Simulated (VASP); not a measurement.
# CaB15N16 (a cell with a defect) in VASP: single point with PBE0

Aim: the single point of CaB15N16 (a cell with a defect) with PBE0.

All numbers are computed with VASP 6.6.1; they aren't measurements. Logs are shortened: lines on timing, memory, paths and dates and some standing lists are left out, and cuts for length are marked.

## Step 1: The cell of the first run

The cell holds a defect, 32 atoms: a = 6.277 Å, b = 6.277 Å, c = 6.277 Å, α = 109.47°, β = 109.47°, γ = 109.47°.

## Step 2: Single point, PBE0

POSCAR

```
CaB15N16
1.0
   -3.6241103844      3.6241103844     -3.6241103844
    3.6241103844      3.6241103844      3.6241103844
    3.6241103844     -3.6241103844     -3.6241103844
B Ca N
15 1 16
Direct
   -0.0137227725     -0.0137227725     -0.0101202413
    0.0036025311      0.2500000000      0.7637227725
    0.0036025311      0.5137227725      0.5000000000
   -0.0137227725      0.7398797587      0.2362772275
    0.2500000000      0.0036025311      0.7637227725
    0.2500000000      0.5137227725      0.2536025311
    0.2500000000      0.7500000000      0.0000000000
    0.5137227725      0.0036025311      0.5000000000
    0.5137227725      0.2500000000      0.2536025311
    0.4963974689      0.4963974689      0.0101202413
    0.4963974689      0.7601202413      0.7463974689
    0.7398797587     -0.0137227725      0.2362772275
    0.7500000000      0.2500000000      0.0000000000
    0.7601202413      0.4963974689      0.7463974689
    0.7500000000      0.7500000000      0.5000000000
    0.2500000000      0.2500000000      0.5000000000
   -0.0625793410     -0.0625793410      0.1874206590
   -0.0054729956      0.2500000000      0.0067598823
    0.0122328779      0.5054729956      0.7554729956
   -0.0054729956      0.7567598823      0.5000000000
    0.2500000000     -0.0054729956      0.0067598823
    0.2500000000      0.2500000000      0.8125793410
    0.2500000000      0.5625793410      0.5000000000
    0.2500000000      0.7567598823      0.2445270044
    0.5054729956      0.0122328779      0.7554729956
    0.5625793410      0.2500000000      0.5000000000
    0.5054729956      0.5054729956      0.2622328779
    0.4877671221      0.7432401177     -0.0067598823
    0.7567598823     -0.0054729956      0.5000000000
    0.7567598823      0.2500000000      0.2445270044
    0.7432401177      0.4877671221     -0.0067598823
    0.7432401177      0.7432401177      0.7377671221
```

INCAR.step1

```
ALGO = Normal
EDIFF = 1E-5
ENCUT = 520
GGA = PE
GGA_COMPAT = False
ISIF = 2
ISMEAR = -1
LASPH = True
LCHARG = False
LREAL = Auto
LWAVE = True
NBANDS = 90
NELECT = 136.0
NELM = 120
PREC = Accurate
SIGMA = 0.01
```

INCAR.step2

```
AEXX = 0.25
ALGO = Normal
EDIFF = 1E-6
ENCUT = 520
GGA = PE
GGA_COMPAT = False
ISIF = 2
ISMEAR = -1
ISTART = 1
LASPH = True
LCHARG = False
LHFCALC = True
LREAL = Auto
LWAVE = False
NBANDS = 90
NELECT = 136.0
NELM = 120
PREC = Accurate
PRECFOCK = Fast
SIGMA = 0.01
```

KPOINTS

```
Automatic mesh
0
Gamma
  1 1 1
  0.25 0.25 0.25
```

Potentials or basis: VASP PAW PBE potentials, release 64 (B, Ca_sv, N).

On the command line:

```console
$ cat potpaw_PBE.64/B/POTCAR potpaw_PBE.64/Ca_sv/POTCAR potpaw_PBE.64/N/POTCAR > POTCAR
$ cp INCAR.step1 INCAR
$ mpirun -np 1 vasp_std > vasp.out
$ cp INCAR.step2 INCAR
$ mpirun -np 1 vasp_std > vasp.out
```

OUTCAR:

```text
AEXX = 0.25
   EDIFF = 1E-6
   ENCUT = 520
   GGA = PE
   ISIF = 2
   ISMEAR = -1
   ISTART = 1
   LASPH = True
   LHFCALC = True
   LREAL = Auto
   NELECT = 136.0
   NELM = 120
   PREC = Accurate
   PRECFOCK = Fast

 ion  position               nearest neighbor table
   1  0.986  0.986  0.990-  17 1.47  32 1.55  21 1.61  18 1.61  16 2.62
   2  0.004  0.250  0.764-  22 1.47  18 1.55  29 1.61  19 1.61  16 2.62
   3  0.004  0.514  0.500-  23 1.47  20 1.55  30 1.61  19 1.61  16 2.62
   4  0.986  0.740  0.236-  17 1.47  31 1.55  24 1.61  20 1.61  16 2.62
   5  0.250  0.004  0.764-  22 1.47  21 1.55  20 1.61  25 1.61  16 2.62
   6  0.250  0.514  0.254-  23 1.47  24 1.55  18 1.61  27 1.61  16 2.62
   7  0.250  0.750  0.000-  21 1.52  24 1.52  19 1.52  28 1.52
   8  0.514  0.004  0.500-  26 1.47  29 1.55  24 1.61  25 1.61  16 2.62
   9  0.514  0.250  0.254-  26 1.47  30 1.55  21 1.61  27 1.61  16 2.62
  10  0.496  0.496  0.010-  22 1.47  27 1.55  28 1.61  31 1.61  16 2.62
  11  0.496  0.760  0.746-  23 1.47  25 1.55  28 1.61  32 1.61  16 2.62
  12  0.740  0.986  0.236-  17 1.47  28 1.55  29 1.61  30 1.61  16 2.62
  13  0.750  0.250  0.000-  18 1.52  30 1.52  25 1.52  31 1.52
  14  0.760  0.496  0.746-  26 1.47  19 1.55  31 1.61  32 1.61  16 2.62
  15  0.750  0.750  0.500-  20 1.52  29 1.52  27 1.52  32 1.52
  16  0.250  0.250  0.500-  17 1.96  22 1.96  23 1.96  26 1.96  11 2.62  10 2.62  14 2.62   1 2.62
                             4 2.62  12 2.62   3 2.62   5 2.62   6 2.62   8 2.62   9 2.62   2 2.62
  17  0.937  0.937  0.187-   1 1.47   4 1.47  12 1.47  16 1.96
  18  0.995  0.250  0.007-  13 1.52   2 1.55   6 1.61   1 1.61
  19  0.012  0.505  0.755-   7 1.52  14 1.55   2 1.61   3 1.61
  20  0.995  0.757  0.500-  15 1.52   3 1.55   5 1.61   4 1.61
  21  0.250  0.995  0.007-   7 1.52   5 1.55   9 1.61   1 1.61
  22  0.250  0.250  0.813-  10 1.47   5 1.47   2 1.47  16 1.96
[... 8 lines left out ...]
  31  0.743  0.488  0.993-  13 1.52   4 1.55  10 1.61  14 1.61
  32  0.743  0.743  0.738-  15 1.52   1 1.55  14 1.61  11 1.61

  LATTYP: Found a body centered cubic cell.
 ALAT       =     7.2482207688

  Lattice vectors:

 A1 = (  -3.6241103844,   3.6241103844,  -3.6241103844)
 A2 = (   3.6241103844,   3.6241103844,   3.6241103844)
 A3 = (   3.6241103844,  -3.6241103844,  -3.6241103844)

Analysis of symmetry for initial positions (statically):
=====================================================================
 Subroutine PRICEL returns:
 Original cell was already a primitive cell.

 Routine SETGRP: Setting up the symmetry group for a
 body centered cubic supercell.

 Subroutine GETGRP returns: Found 24 space group operations
 (whereof  2 operations were pure point group operations)
 out of a pool of 48 trial point group operations.

The static configuration has the point symmetry C_1h.
 The point group associated with its full space group is T_d .

Analysis of symmetry for dynamics (positions and initial velocities):
=====================================================================
 Subroutine PRICEL returns:
 Original cell was already a primitive cell.

 Routine SETGRP: Setting up the symmetry group for a
 body centered cubic supercell.

 Subroutine GETGRP returns: Found 24 space group operations
 (whereof  2 operations were pure point group operations)
 out of a pool of 48 trial point group operations.

The dynamic configuration has the point symmetry C_1h.
 The point group associated with its full space group is T_d .

 Subroutine INISYM returns: Found 24 space group operations
 (whereof  2 operations are pure point group operations),
 and found     1 'primitive' translations

----------------------------------------------------------------------------------------

                                     Primitive cell

  volume of cell :     190.3988

  direct lattice vectors                    reciprocal lattice vectors
    -3.624110384  3.624110384 -3.624110384     0.000000000  0.137964893 -0.137964893
     3.624110384  3.624110384  3.624110384     0.137964893  0.137964893  0.000000000
     3.624110384 -3.624110384 -3.624110384     0.137964893  0.000000000 -0.137964893

  length of vectors
     6.277143318  6.277143318  6.277143318     0.195111822  0.195111822  0.195111822

  position of ions in fractional coordinates (direct lattice)
     0.986277227  0.986277227  0.989879759
     0.003602531  0.250000000  0.763722773
     0.003602531  0.513722773  0.500000000
     0.986277227  0.739879759  0.236277227
     0.250000000  0.003602531  0.763722773
     0.250000000  0.513722773  0.253602531
[... 24 lines left out ...]
     0.743240118  0.487767122  0.993240118
     0.743240118  0.743240118  0.737767122

  ion indices of the primitive-cell ions
   primitive index   ion index
                 1           1
                 2           2
                 3           3
                 4           4
                 5           5
                 6           6
[... 24 lines left out ...]
                31          31
                32          32

----------------------------------------------------------------------------------------

 KPOINTS: Automatic mesh

Automatic generation of k-mesh.
 Grid dimensions read from file:
 generate k-points for:    1    1    1

 Generating k-lattice:

  Cartesian coordinates                     Fractional coordinates (reciprocal lattice)
     0.000000000  0.137964893 -0.137964893     1.000000000  0.000000000  0.000000000
     0.137964893  0.137964893  0.000000000     0.000000000  1.000000000  0.000000000
     0.137964893  0.000000000 -0.137964893     0.000000000  0.000000000  1.000000000

  Length of vectors
     0.195111822  0.195111822  0.195111822

  Shift w.r.t. Gamma in fractional coordinates (k-lattice)
     0.250000000  0.250000000  0.250000000

 Subroutine IBZKPT returns following result:
 ===========================================

 Found      1 irreducible k-points:

 Following reciprocal coordinates:
            Coordinates               Weight
  0.250000  0.250000  0.250000      2.000000
   k-points           NKPTS =      1   k-points in BZ     NKDIM =      2   number of bands    NBANDS=     90
   number of dos      NEDOS =    301   number of ions     NIONS =     32
   total plane-waves  NPLWV = 110592
   dimension x,y,z NGX =    48 NGY =   48 NGZ =   48
   dimension x,y,z NGXF=    96 NGYF=   96 NGZF=   96
   ions per type =              15   1  16
   NGX,Y,Z   is equivalent  to a cutoff of  12.71, 12.71, 12.71 a.u.
   NGXF,Y,Z  is equivalent  to a cutoff of  25.42, 25.42, 25.42 a.u.
 SYSTEM =  unknown system
   PREC   = accura    normal or accurate (medium, high low for compatibility)
   ISTART =      1    job   : 0-new  1-cont  2-samecut
   ICHARG =      0    charge: 1-file 2-atom 10-const
   ISPIN  =      1    spin polarized calculation?
   LNONCOLLINEAR =      F non collinear calculations
   LSORBIT =      F    spin-orbit coupling
   LASPH  =      T    aspherical Exc in radial PAW
   ENCUT  =  520.0 eV  38.22 Ry    6.18 a.u.  11.67 11.67 11.67*2*pi/ulx,y,z
   NELM   =    120;   NELMIN=  2; NELMDL=  0     # of ELM steps
   EDIFF  = 0.1E-05   stopping-criterion for ELM
   LREAL  =      T    real-space projection
   EDIFFG = 0.1E-04   stopping-criterion for IOM
   NSW    =      0    number of steps for IOM
   IBRION =     -1    ionic relax: 0-MD 1-quasi-New 2-CG
   NFREE  =      0    steps in history (QN), initial steepest desc. (CG)
   ISIF   =      2    stress and relaxation
   ISYM   =      3    0-nonsym 1-usesym 2-fastsym
   POTIM  = 0.5000    time-step for ionic-motion
   TEBEG  =    0.0;   TEEND  =   0.0 temperature during run
   PSTRESS=    0.0 pullay stress
   NELECT =     136.0000    total number of electrons
   NUPDOWN=      -1.0000    fix difference up-down
   EMIN   =  10.00;   EMAX   =-10.00  energy-range for DOS
   EFERMI =   0.00;   METHOD = LEGACY
   ISMEAR =    -1;   SIGMA  =   0.01  broadening in eV -4-tet -1-fermi 0-gaus
   EFERMI_NEDOS =   21; number of points for ismear=-14 and -15
   IALGO  =     38    algorithm
   IMIX   =      1    mixing-type and parameters
     AMIX     =   0.40;   BMIX     =  1.00
     AMIX_MAG =   1.60;   BMIX_MAG =  1.00
  volume/ion in A,a.u.               =       5.95        40.15
  Fermi-wavevector in a.u.,A,eV,Ry     =   1.463411  2.765446 29.137862  2.141572
  Thomas-Fermi vector in A             =   2.579509
   LORBIT       =      0    0 simple, 1 ext, 2 COOP (PROOUT), +10 PAW based schemes
   GGA     = PE    functional components
   LHFCALC =     T    Hartree Fock is set to
   PRECFOCK=fast      Normal, Fast or Accurate (Low or Medium for compatibility)
   ENCUT4O =  -1.0   cutoff for four orbital integrals eV
   NKREDX  =     1    reduce k-point grid by
   NKREDY  =     1    reduce k-point grid by
   NKREDZ  =     1    reduce k-point grid by
   AEXX    =    0.2500 exact exchange contribution
   HFSCREEN=    0.0000 screening length (either q_TF or 0.3 A-1)
   HFSCREENC=   0.0000 screening length for correlation (either q_TF or 0.3 A-1)
   ENCUTFOCK=  -1.0 apply spherical cutoff to Coloumb kernel
   IVDW    =     0    specifies the selected vdW correction
   LEPSILON=     F    determine dielectric tensor
   LRPA    =     F    only Hartree local field effects (RPA)
 non-spin polarized calculation
  energy-cutoff  :      520.00
  volume of cell :      190.40
 maximum number of plane-waves:      5072
 NGX is ok and might be reduce to    48

 number of electron     135.9999998 magnetization

 Free energy of the ion-electron system (eV)
  ---------------------------------------------------
  ext. energy  EPLUGINS =         0.00000000
  ---------------------------------------------------
  free energy    TOTEN  =      -315.78010748 eV

  energy without entropy =     -315.78010748  energy(sigma->0) =     -315.78010748

 E-fermi :   7.0013     XC(G=0): -10.1835

 val. band max:        6.7115643357   @ k =   0.2500   0.2500   0.2500
 cond. band min:      15.2504513209   @ k =   0.2500   0.2500   0.2500
 fundamental gap:      8.5388869852
 Fermi energy:         7.0012789632

 k-point     1 :       0.2500    0.2500    0.2500
  band No.  band energies     occupation
      1     -32.9870      2.00000
      2     -14.9763      2.00000
      3     -14.9763      2.00000
      4     -14.9763      2.00000
      5     -13.5537      2.00000
      6     -13.4512      2.00000
[... 72 lines left out ...]
     79      16.2561      0.00000
     80      16.8434      0.00000
 [bands above 80 left out]

------------------------ aborting loop because EDIFF is reached ----------------------------------------

  FORCE on cell =-STRESS in cart. coord.  units (eV):
  Direction    XX          YY          ZZ          XY          YZ          ZX
  --------------------------------------------------------------------------------------
  -------------------------------------------------------------------------------------
  Total       41.8304160     41.8304160     41.8304160     -0.0000000      0.0000000     -0.0000000
  in kB      351.9966448    351.9966448    351.9966448     -0.0000000      0.0000000     -0.0000000
  external PRESSURE =     351.9966448 kB  Pullay stress =       0.0000000 kB

 VOLUME and BASIS-vectors are now :
 -----------------------------------------------------------------------------
  energy-cutoff  :      520.00
  volume of cell :      190.40
      direct lattice vectors                 reciprocal lattice vectors
    -3.624110384  3.624110384 -3.624110384     0.000000000  0.137964893 -0.137964893
     3.624110384  3.624110384  3.624110384     0.137964893  0.137964893  0.000000000
     3.624110384 -3.624110384 -3.624110384     0.137964893  0.000000000 -0.137964893

 POSITION                                       TOTAL-FORCE (eV/Angst)
 -----------------------------------------------------------------------------------
      3.58743      3.56132     -3.58743        -0.063918     -0.061502      0.063918
      3.66079     -1.84873     -1.87484         0.063918     -0.063918     -0.061502
      3.66079      0.06279      0.03668         0.063918      0.061502      0.063918
     -0.03668      5.39949     -1.74927        -0.063918     -0.063918      0.061502
      1.87484     -1.84873     -3.66079         0.061502     -0.063918     -0.063918
      1.87484      1.84873      0.03668         0.061502      0.063918      0.063918
[... 24 lines left out ...]
      2.67375      0.86169     -4.52547         0.015430      0.015430     -0.026212
      2.67375      2.71342     -2.67375         0.015430      0.026212     -0.015430
 -----------------------------------------------------------------------------------
    total drift:                                0.000347      0.000348     -0.000348

  FREE ENERGIE OF THE ION-ELECTRON SYSTEM (eV)
  ---------------------------------------------------
  free  energy   TOTEN  =      -315.7801074822 eV

  energy  without entropy=     -315.7801074822  energy(sigma->0) =     -315.78010748
```

Run time: 5.8 min. Hardware: 1 thread of Intel Xeon 8481C, shared host; peak memory 0.37 GiB.

Results:

```
Free energy   : -315.7801 eV
Largest force : 0.109 eV/Å
```

Forces in eV/Å, atoms in the order of the input:
```
B   -0.064 -0.062  0.064
B    0.064 -0.064 -0.062
B    0.064  0.062  0.064
B   -0.064 -0.064  0.062
B    0.062 -0.064 -0.064
B    0.062  0.064  0.064
B    0.000  0.000  0.000
B   -0.064  0.062 -0.064
B   -0.064  0.064 -0.062
B    0.064 -0.062 -0.064
B    0.064  0.064  0.062
B   -0.062 -0.064  0.064
B    0.000  0.000  0.000
B   -0.062  0.064 -0.064
B    0.000  0.000  0.000
Ca   0.000  0.000  0.000
N   -0.038 -0.038  0.038
N   -0.015  0.015  0.026
N    0.026 -0.015  0.015
N   -0.015 -0.026 -0.015
N   -0.026  0.015  0.015
N    0.038 -0.038 -0.038
N    0.038  0.038  0.038
N   -0.026 -0.015 -0.015
N   -0.015 -0.015 -0.026
N   -0.038  0.038 -0.038
N   -0.015  0.026  0.015
N    0.026  0.015 -0.015
N    0.015 -0.026  0.015
N    0.015 -0.015  0.026
N    0.015  0.015 -0.026
N    0.015  0.026 -0.015
```

Levels at points of the mesh, in eV from the Fermi level:
| k point | band 65 | band 66 | band 67 | band 68 | band 69 | band 70 | band 71 | band 72 |
| --- | --- | --- | --- | --- | --- | --- | --- | --- |
| (0.25, 0.25, 0.25) | -1.30 | -0.29 | -0.29 | -0.29 | 8.25 | 8.25 | 8.64 | 8.64 |

Caveat: the k points lie up to 1.23 Å⁻¹ apart, too coarse for converged energies, forces and pressures; the cell carries a net charge on a neutralising background, which shifts energy and pressure; the cell is charged against a uniform background, so pressure and absolute levels hang on convention; the PAW data sets were made with another functional, which shifts forces and pressure a little.
